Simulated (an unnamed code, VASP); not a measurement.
Na: VASP beside the unnamed code

INCAR

```
PREC = Accurate ; ENCUT = 520
EDIFF = 1E-7 ; ISMEAR = -1
SIGMA = 0.08 ; LREAL = F
LASPH = T ; NELM = 80
ALGO = Normal ; ISIF = 2
LWAVE = F ; LCHARG = T
LELF = T ; LVHAR = T
NBANDS = 14
```

Contents of KPOINTS:

```
Automatic mesh
0
Gamma
  10 10 10
```

File POSCAR:

```
Na
1.0
    0.0000000000      3.5133762020      3.5133762020
    3.5133762020      0.0000000000      3.5133762020
    3.5133762020      3.5133762020      0.0000000000
Na
2
Direct
   -0.1250000000     -0.1250000000     -0.1250000000
    0.1250000000      0.1250000000      0.1250000000
```

Input for the unnamed code:

```yaml
crystal:
  lattice:
    - [0.0, 3.513376202, 3.513376202]
    - [3.513376202, 0.0, 3.513376202]
    - [3.513376202, 3.513376202, 0.0]
  atoms:
    - { symbol: Na, position: [-0.125, -0.125, -0.125] }
    - { symbol: Na, position: [0.125, 0.125, 0.125] }
kpoints:
  mp_grid: { grid: [10, 10, 10] }
scf:
  occupations: { method: fermi_dirac, width: 0.08 }
hamiltonian:
  xc: lda
  pseudopotentials: { kind: all_electron, lapw: { basis_error: 0.001 } }
output:
  forces: true
  stress: true
  eigenvalues: true
  populations: true
```

Change from the starting cell: volume scaled by 0.9, LAPW.

Alike in both runs: task single point; functional LDA; k mesh 10 × 10 × 10; occupations fermi-dirac, width 0.08 eV; no spin polarisation.

|  | VASP | unnamed code |
| --- | --- | --- |
| version | VASP 6.6.1 | unnamed code |
| potentials or method | VASP PAW LDA potentials, release 64 (Na_pv), cutoff 520 eV | all-electron LAPW, scalar-relativistic |

|  | VASP | unnamed code | unnamed code less VASP |
| --- | --- | --- | --- |
| pressure (GPa) | 0.5 | 0.5 | +0.01 |

LDA's correlation is that of Perdew and Zunger in VASP and of Perdew and Wang (1992) in the unnamed code. The unnamed code ran all-electron here, and VASP with PAW potentials.

Time and hardware:

- unnamed code: 4.5 s of wall time on 1 thread of an Arm Neoverse V1, started by `dft run input.yaml --threads 1 --pin off --max-ram 2048MiB --backend cpu --events-out ev --progress --plain --runs-dir out`.

Each time is that of a single run on a shared host, so it is rough. A time includes anything else that the run computed. The unnamed code was a development build. These times show the scale of the cost.
